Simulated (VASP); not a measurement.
Wanted: the native input for a VASP 6.6.1 run.

* Task: single point
* Functional: PBE
* Potentials or basis: VASP PAW PBE potentials, release 64 (Li_sv, Al, O)
* Cutoff: 750 eV
* k mesh: 7 × 7 × 3
* Occupations: gaussian, width 0.2 eV
* Spin: no spin polarisation
* Dipole correction: no
* Further INCAR settings: ALGO = Normal; EDIFF = 1e-06; NBANDS = 16

The structure of Li2AlO lies in POSCAR:

```
Li2AlO
1.0
    2.8624170649      0.0000000026      0.0000000000
   -1.4312085347      2.4789258931      0.0000000000
    0.0000000000      0.0000000000      8.8416371231
Li Al O
2 1 1
Direct
    0.0000000000      0.0000000000      0.3100101494
    0.0000000000      0.0000000000      0.6899898506
    0.0000000000      0.0000000000      0.0000000000
    0.0000000000      0.0000000000      0.5000000000
```

The cell was generated, and may not be a known phase.

One way to write it, as run:

INCAR

```
  PREC = Accurate
  ENCUT = 750
  EDIFF = 1E-6
  ISMEAR = 0
  SIGMA = 0.2
  LREAL = False
  LASPH = True
  NELM = 120
  ALGO = Normal
  ISIF = 2
  LWAVE = False
  LCHARG = True
  GGA = PE
  LELF = True
  LVHAR = True
  NBANDS = 16
  GGA_COMPAT = False
```

KPOINTS

```
Automatic mesh
0
Gamma
  7 7 3
```

Potentials or basis: VASP PAW PBE potentials, release 64 (Li_sv, Al, O).

Command:

```bash
$ cat potpaw_PBE.64/Li_sv/POTCAR potpaw_PBE.64/Al/POTCAR potpaw_PBE.64/O/POTCAR > POTCAR
$ mpirun -np 1 vasp_std > vasp.out
```

Results of the run:

```
Pressure               : 0.2 GPa
Largest force          : 0.077 eV/Å
Band gap on the k mesh : zero (an odd number of electrons rules out a gap without spin polarisation)
```

Caveat: the k points lie up to 0.36 Å⁻¹ apart, too coarse for converged energies and pressures of a metal.

Wall time 38 s on 1 thread of Intel(R) Xeon(R) Processor (Emerald Rapids), on a shared host, peak memory 0.24 GiB.
